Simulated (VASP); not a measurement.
Wanted: the native input for a VASP 6.6.1 run.

| Property | Result |
| --- | --- |
| Task | single point |
| Functional | PBE |
| Dispersion | D3(BJ) |
| Potentials or basis | VASP PAW PBE potentials, release 64 (Au) |
| Cutoff | 400 eV |
| k mesh | 15 × 15 × 1 |
| Occupations | methfessel-paxton, width 0.1 eV |
| Spin | no spin polarisation |
| Dipole correction | yes |
| Further INCAR settings | ALGO = Normal; EDIFF = 1e-06; NBANDS = 24; NELMDL = -8 |

The structure of Au lies in POSCAR:

```
Au
1.0
    2.9014182097     -0.0000000290      0.0000000000
   -1.4507090797      2.5127018911      0.0000000000
    0.0000000000      0.0000000000     28.6380180325
Au
3
Direct
    0.0000000000      0.0000000000      0.2444303231
    0.6666666667      0.3333333333      0.3283419481
    0.3333333333      0.6666666667      0.4117203786
```

These files were run (other wordings do the same):

INCAR

```
SYSTEM = Au
PREC     = Accurate       ! precision mode
ENCUT    = 400            ! plane-wave cutoff, eV
EDIFF    = 1E-6           ! SCF threshold, eV
ISMEAR   = 1              ! smearing method
SIGMA    = 0.1            ! smearing width, eV
LREAL    = .False.        ! projectors in reciprocal space
LASPH    = .True.         ! aspherical terms in the spheres
NELM     = 120            ! most SCF steps
ALGO     = Normal         ! electronic algorithm
ISIF     = 2              ! what is computed and relaxed
LWAVE    = .False.        ! write WAVECAR
LCHARG   = .False.        ! write CHGCAR
LDIPOL   = .True.       
IDIPOL   = 3            
DIPOL    = 0.5 0.5 0.328
GGA      = PE             ! functional
IVDW     = 12             ! dispersion correction
NBANDS   = 24             ! bands
GGA_COMPAT= .False.      
NELMDL   = -8
```

KPOINTS

```
regular mesh
0
Gamma
  15 15 1
  0 0 0
```

Potentials or basis: VASP PAW PBE potentials, release 64 (Au).

Launch:

```bash
$ cat potpaw_PBE.64/Au/POTCAR > POTCAR
$ mpirun -np 1 vasp_std > vasp.out
```

Results of the run:

```yaml
Largest_force: 0.055 eV/Å
Band_gap_on_the_k_mesh: zero (an odd number of electrons rules out a gap without spin polarisation)
Dispersion_energy_per_atom: -0.444 eV
```

Caveat: spin-orbit coupling is left out, which moves the levels of the heavy elements.

It took 2.3 min on 1 thread of Intel Xeon 8481C, with other jobs on the host, peak memory 0.28 GiB.
